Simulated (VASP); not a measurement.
# BaCrF6 (R-3m) in VASP: a series of runs

Runs on BaCrF6. Level: LDA+U. Tasks: single point.

Program: VASP 6.6.1. These are calculated values, not measurements. Logs are shortened: lines on timing, memory, paths and dates and some standing lists are left out, and cuts for length are marked.

### 1 The cell of the first run

It takes space group R-3m (No. 166, trigonal). The conventional cell has a = 7.328 Å, b = 7.328 Å, c = 7.137 Å, α = 90.00°, β = 90.00°, γ = 120.00°. Ba (site symmetry -3m) has 12 F at 2.70 to 3.00 Å and 2 Cr at 3.57 Å within 3.6 Å. Cr (site symmetry -3m) has 6 F at 1.83 Å within 2.4 Å. F (site symmetry m) has 1 Cr at 1.83 Å within 2.4 Å.

### 2 Single point, LDA+U, collinear spin, ferromagnetic start

Contents of INCAR:

```
SYSTEM = BaCrF6
PREC     = Accurate       ! precision mode
ENCUT    = 520            ! plane-wave cutoff, eV
EDIFF    = 1E-6           ! SCF threshold, eV
ISMEAR   = 0              ! smearing method
SIGMA    = 0.05           ! smearing width, eV
LREAL    = .False.        ! projectors in reciprocal space
LASPH    = .True.         ! aspherical terms in the spheres
NELM     = 150            ! most SCF steps
ALGO     = Normal         ! electronic algorithm
ISIF     = 2              ! what is computed and relaxed
LWAVE    = .False.        ! write WAVECAR
LCHARG   = .True.         ! write CHGCAR
ISPIN    = 2              ! spin polarisation
MAGMOM   = 0 1.77 0 0.01 0 0 0 0.01 ! initial moments
LORBIT   = 11             ! projections on sites
NUPDOWN  = 2.0            ! fixed moment
LMAXMIX  = 4              ! l up to which the mixer works
LDAU     = .True.         ! DFT+U
LDAUTYPE = 1            
LDAUL    = -1 2 -1        ! shell
LDAUU    = 0 4 0          ! U, eV
LDAUJ    = 0 0.5 0      
LDAUPRINT= 1            
LELF     = .True.         ! ELF
LVHAR    = .True.       
NBANDS   = 46             ! bands
```

Contents of KPOINTS:

```
regular mesh
0
Gamma
  4 4 4
  0 0 0
```

Contents of POSCAR:

```
BaCrF6
1.0
    3.6639988200      2.1154107000      2.3789998200
   -3.6639988200      2.1154107000      2.3789998200
    0.0000000000     -4.2308214000      2.3789998200
Ba Cr F
1 1 6
Direct
    0.5000000000      0.5000000000      0.5000000000
    0.0000000000      0.0000000000      0.0000000000
    0.2600000000      0.8970000000      0.2600000000
    0.2600000000      0.2600000000      0.8970000000
    0.8970000000      0.2600000000      0.2600000000
    0.7400000000      0.1030000000      0.7400000000
    0.1030000000      0.7400000000      0.7400000000
    0.7400000000      0.7400000000      0.1030000000
```

Potentials or basis: VASP PAW LDA potentials, release 64 (Ba_sv, Cr_pv, F).

Launch:

```console
cat potpaw_LDA.64/Ba_sv/POTCAR potpaw_LDA.64/Cr_pv/POTCAR potpaw_LDA.64/F/POTCAR > POTCAR
mpirun -np 1 vasp_std > vasp.out
```

OUTCAR:

```text
SYSTEM = BaCrF6
   PREC = Accurate
   ENCUT = 520
   EDIFF = 1E-6
   ISMEAR = 0
   LREAL = .False.
   LASPH = .True.
   NELM = 150
   ISIF = 2
   ISPIN = 2
   LORBIT = 11
   NUPDOWN = 2.0

 ion  position               nearest neighbor table
   1  0.500  0.500  0.500-   4 2.70   8 2.70   5 2.70   6 2.70   7 2.70   3 2.70   8 3.00   4 3.00
                             7 3.00   6 3.00   3 3.00   5 3.00   2 3.57   2 3.57
   2  0.000  0.000  0.000-   4 1.83   8 1.83   5 1.83   6 1.83   7 1.83   3 1.83   1 3.57   1 3.57

   3  0.260  0.897  0.260-   2 1.83   1 2.70   1 3.00
   4  0.260  0.260  0.897-   2 1.83   1 2.70   1 3.00
   5  0.897  0.260  0.260-   2 1.83   1 2.70   1 3.00
   6  0.740  0.103  0.740-   2 1.83   1 2.70   1 3.00
   7  0.103  0.740  0.740-   2 1.83   1 2.70   1 3.00
   8  0.740  0.740  0.103-   2 1.83   1 2.70   1 3.00

  LATTYP: Found a trigonal (rhomboedric) cell.
 ALAT       =     4.8538118899
 COS(alpha) =    -0.1396585720

  Lattice vectors:

 A1 = (   3.6639988200,   2.1154107000,   2.3789998200)
 A2 = (  -3.6639988200,   2.1154107000,   2.3789998200)
 A3 = (   0.0000000000,  -4.2308214000,   2.3789998200)

Analysis of symmetry for initial positions (statically):
=====================================================================
 Subroutine PRICEL returns:
 Original cell was already a primitive cell.

 Routine SETGRP: Setting up the symmetry group for a
 trigonal (rhombohedral) supercell.

 Subroutine GETGRP returns: Found 12 space group operations
 (whereof 12 operations were pure point group operations)
 out of a pool of 12 trial point group operations.

The static configuration has the point symmetry D_3d.

Analysis of symmetry for dynamics (positions and initial velocities):
=====================================================================
 Subroutine PRICEL returns:
 Original cell was already a primitive cell.

 Routine SETGRP: Setting up the symmetry group for a
 trigonal (rhombohedral) supercell.

 Subroutine GETGRP returns: Found 12 space group operations
 (whereof 12 operations were pure point group operations)
 out of a pool of 12 trial point group operations.

The dynamic configuration has the point symmetry D_3d.

Analysis of structural, dynamic, and magnetic symmetry:
=====================================================================
 Subroutine PRICEL returns:
 Original cell was already a primitive cell.

 Routine SETGRP: Setting up the symmetry group for a
[... 196 lines left out ...]
  ext. energy  EPLUGINS =         0.00000000
  ---------------------------------------------------
  free energy    TOTEN  =       -48.44018362 eV

  energy without entropy =      -48.44018362  energy(sigma->0) =      -48.44018362

 E-fermi :  -1.1334     XC(G=0): -10.3722

 val. band max:       -0.5332015207   @ k =   0.5000   0.5000  -0.0000
 cond. band min:       0.7027993572   @ k =   0.5000   0.5000  -0.0000
 fundamental gap:      1.2360008778
 Fermi energy:        -0.2458763120

 spin component 1

 k-point     1 :       0.0000    0.0000    0.0000
  band No.  band energies     occupation
      1     -44.9165      1.00000
      2     -44.5301      1.00000
      3     -44.4470      1.00000
      4     -24.7886      1.00000
      5     -21.9621      1.00000
      6     -21.3425      1.00000
[... 1117 lines left out ...]
     43      11.8634      0.00000
     44      11.8833      0.00000
 Fermi energy:        -1.1334240819

 spin component 2

 k-point     1 :       0.0000    0.0000    0.0000
  band No.  band energies     occupation
      1     -43.3926      1.00000
      2     -42.5558      1.00000
      3     -42.3143      1.00000
      4     -24.7875      1.00000
      5     -21.9270      1.00000
      6     -21.3158      1.00000
[... 1117 lines left out ...]
     43      11.8910      0.00000
     44      11.9085      0.00000
 [bands above 44 left out]

------------------------ aborting loop because EDIFF is reached ----------------------------------------

  FORCE on cell =-STRESS in cart. coord.  units (eV):
  Direction    XX          YY          ZZ          XY          YZ          ZX
  --------------------------------------------------------------------------------------
  -------------------------------------------------------------------------------------
  Total       -3.4441125     -2.9620983      0.2526352      0.0000000      0.3080601      0.0000000
  in kB      -49.8760707    -42.8957608      3.6585475      0.0000000      4.4611856      0.0000000
  external PRESSURE =     -29.7044280 kB  Pullay stress =       0.0000000 kB

 VOLUME and BASIS-vectors are now :
 -----------------------------------------------------------------------------
  energy-cutoff  :      520.00
  volume of cell :      110.64
      direct lattice vectors                 reciprocal lattice vectors
     3.663998820  2.115410700  2.378999820     0.136462926  0.078786907  0.140114905
    -3.663998820  2.115410700  2.378999820    -0.136462926  0.078786907  0.140114905
     0.000000000 -4.230821400  2.378999820     0.000000000 -0.157573815  0.140114905

 POSITION                                       TOTAL-FORCE (eV/Angst)
 -----------------------------------------------------------------------------------
      0.00000      0.00000      3.56850        -0.000000     -0.000000      0.000000
      0.00000      0.00000      0.00000        -0.000000     -0.000000     -0.000000
     -2.33397      1.34752      3.37104        -0.444471      0.201338      0.505580
      0.00000     -2.69503      3.37104        -0.000000     -0.291817      0.581489
      2.33397      1.34752      3.37104         0.444471      0.201338      0.505580
      2.33397     -1.34752      3.76596         0.444471     -0.201338     -0.505580
     -2.33397     -1.34752      3.76596        -0.444471     -0.201338     -0.505580
      0.00000      2.69503      3.76596        -0.000000      0.291817     -0.581489
 -----------------------------------------------------------------------------------
    total drift:                               -0.000000      0.000000     -0.000000

  FREE ENERGIE OF THE ION-ELECTRON SYSTEM (eV)
  ---------------------------------------------------
  free  energy   TOTEN  =       -48.4401836222 eV

  energy  without entropy=      -48.4401836222  energy(sigma->0) =      -48.44018362

 total charge

# of ion       s       p       d       tot
------------------------------------------
    1        1.985   5.626   0.172   7.783
    2        0.372   6.502   3.936  10.811
    3        1.733   4.329   0.000   6.062
    4        1.732   4.334   0.000   6.066
    5        1.733   4.329   0.000   6.062
    6        1.733   4.329   0.000   6.062
    7        1.733   4.329   0.000   6.062
    8        1.732   4.334   0.000   6.066
--------------------------------------------------
tot         12.753  38.114   4.108  54.974

 magnetization (x)

# of ion       s       p       d       tot
------------------------------------------
    1        0.000  -0.001   0.000  -0.001
    2        0.014   0.015   1.885   1.914
    3       -0.000   0.003   0.000   0.003
    4       -0.000   0.013   0.000   0.013
    5       -0.000   0.003   0.000   0.003
    6       -0.000   0.003   0.000   0.003
    7       -0.000   0.003   0.000   0.003
    8       -0.000   0.013   0.000   0.013
--------------------------------------------------
tot          0.014   0.053   1.885   1.952
```

OSZICAR:

```text
N       E                     dE             d eps       ncg     rms          rms(c)
DAV:   1     0.601832774155E+03    0.60183E+03   -0.34284E+04  4416   0.138E+03
DAV:   2    -0.142531685959E+02   -0.61609E+03   -0.59019E+03  5140   0.380E+02
DAV:   3    -0.560174082793E+02   -0.41764E+02   -0.41338E+02  5252   0.109E+02
[... 20 lines left out ...]
DAV:  24    -0.484401672716E+02   -0.20170E-04   -0.97004E-05  5926   0.575E-02    0.322E-02
DAV:  25    -0.484401785142E+02   -0.11243E-04   -0.50435E-05  5726   0.348E-02    0.219E-02
DAV:  26    -0.484401813792E+02   -0.28650E-05   -0.11001E-05  4318   0.133E-02    0.186E-02
DAV:  27    -0.484401831782E+02   -0.17989E-05   -0.31076E-05  5130   0.275E-02    0.615E-03
DAV:  28    -0.484401836222E+02   -0.44407E-06   -0.29749E-06  3562   0.995E-03
   1 F= -.48440184E+02 E0= -.48440184E+02  d E =-.177316E-17  mag=     2.0000
```

stdout:

```text
POSCAR found type information on POSCAR BaCrF
 POSCAR found :  3 types and       8 ions
 scaLAPACK will be used
 LDA part: xc-table for (Slater(with rela. corr.)+CA(PZ))
 , standard interpolation
 POSCAR, INCAR and KPOINTS ok, starting setup
 FFT: planning ... GRIDC
 FFT: planning ... GRID_SOFT
 FFT: planning ... GRID
 WAVECAR not read
 entering main loop
```

Wall time 3.3 min (1 thread of AMD EPYC 9R45 (Zen 5), shared host); peak memory 0.28 GiB.

Results:

| Property | Result |
| --- | --- |
| Free energy | -48.4402 eV |
| Pressure | -3.0 GPa |
| Largest force | 0.703 eV/Å |
| Net moment | 2.00 μB per cell |
| Site moments | Ba -0.00; Cr +1.91; F +0.00, +0.01 (each value once) μB |
| Valence electrons inside the program's atomic spheres | Ba 7.78; Cr 10.81; F 6.06, 6.07 (each value once) |

Forces on the atoms (eV/Å):
```
Ba   0.000  0.000  0.000
Cr   0.000  0.000  0.000
F   -0.444  0.201  0.506
F    0.000 -0.292  0.581
F    0.444  0.201  0.506
F    0.444 -0.201 -0.506
F   -0.444 -0.201 -0.506
F    0.000  0.292 -0.581
```

Eigenvalues of the final occupation matrices:
| site | spin | trace | eigenvalues |
| --- | --- | --- | --- |
| site 2 d | 1 | 2.93 | 0.21 0.38 0.39 0.98 0.98 |
| site 2 d | 2 | 1.04 | 0.10 0.11 0.15 0.34 0.34 |

Caveat: the stress differs along the axes, from -5 to 0 GPa; spin-orbit coupling is left out, which moves the levels of the heavy elements; the total moment is fixed, so each spin has its own Fermi level and the state may be an excited one; a cell with one magnetic atom can't hold antiferromagnetic order, which such compounds often take. The state reached can hang on the start; a lower one may exist.

### 3 Single point, LDA+U, collinear spin, ferromagnetic start

Contents of INCAR:

```
PREC = Accurate ; ENCUT = 520
EDIFF = 1E-7 ; ISMEAR = 0
SIGMA = 0.05 ; LREAL = False
LASPH = True ; NELM = 150
ALGO = Normal ; ISIF = 2
LWAVE = False ; LCHARG = False
ISPIN = 2 ; MAGMOM = 0 1.59 0 0.01 0 0 0 0.01
LORBIT = 11 ; NUPDOWN = 1.8
LMAXMIX = 4 ; LDAU = True
LDAUTYPE = 1 ; LDAUL = -1 2 -1
LDAUU = 0 4 0 ; LDAUJ = 0 0.5 0
LDAUPRINT = 1 ; NBANDS = 46
```

Contents of KPOINTS:

```
regular mesh
0
Gamma
  4 4 4
```

POSCAR is that of step 2.

Potentials or basis: VASP PAW LDA potentials, release 64 (Ba_sv, Cr_pv, F).

Launch:

```console
cat potpaw_LDA.64/Ba_sv/POTCAR potpaw_LDA.64/Cr_pv/POTCAR potpaw_LDA.64/F/POTCAR > POTCAR
mpirun -np 1 vasp_std > vasp.out
```

Wall time 3 min (1 thread of AMD EPYC 9R45 (Zen 5), shared host); peak memory 0.28 GiB.

The run converged. Its results:

```
Free energy                                           : -48.2184 eV
Pressure                                              : -3.0 GPa
Largest force                                         : 0.686 eV/Å
Net moment                                            : 1.80 μB per cell
Site moments                                          : Ba -0.00; Cr +1.72; F +0.00, +0.01 (each value once) μB
Valence electrons inside the program's atomic spheres : Ba 7.78; Cr 10.83; F 6.06
```

Forces on the atoms (eV/Å):
```
Ba   0.000  0.000  0.000
Cr   0.000  0.000  0.000
F   -0.417  0.198  0.507
F    0.000 -0.310  0.562
F    0.417  0.198  0.507
F    0.417 -0.198 -0.507
F   -0.417 -0.198 -0.507
F    0.000  0.310 -0.562
```

Stress tensor (GPa, compression positive):
```
-5.00  0.00  0.00
 0.00 -4.38  0.33
 0.00  0.33  0.27
```

Eigenvalues of the final occupation matrices:
```tsv
site	spin	trace	eigenvalues
site 2 d	1	2.85	0.19 0.37 0.38 0.93 0.98
site 2 d	2	1.14	0.10 0.11 0.25 0.34 0.34
```

Caveat: the stress differs along the axes, from -5 to 0 GPa; spin-orbit coupling is left out, which moves the levels of the heavy elements; the total moment is fixed, so each spin has its own Fermi level and the state may be an excited one; a cell with one magnetic atom can't hold antiferromagnetic order, which such compounds often take.
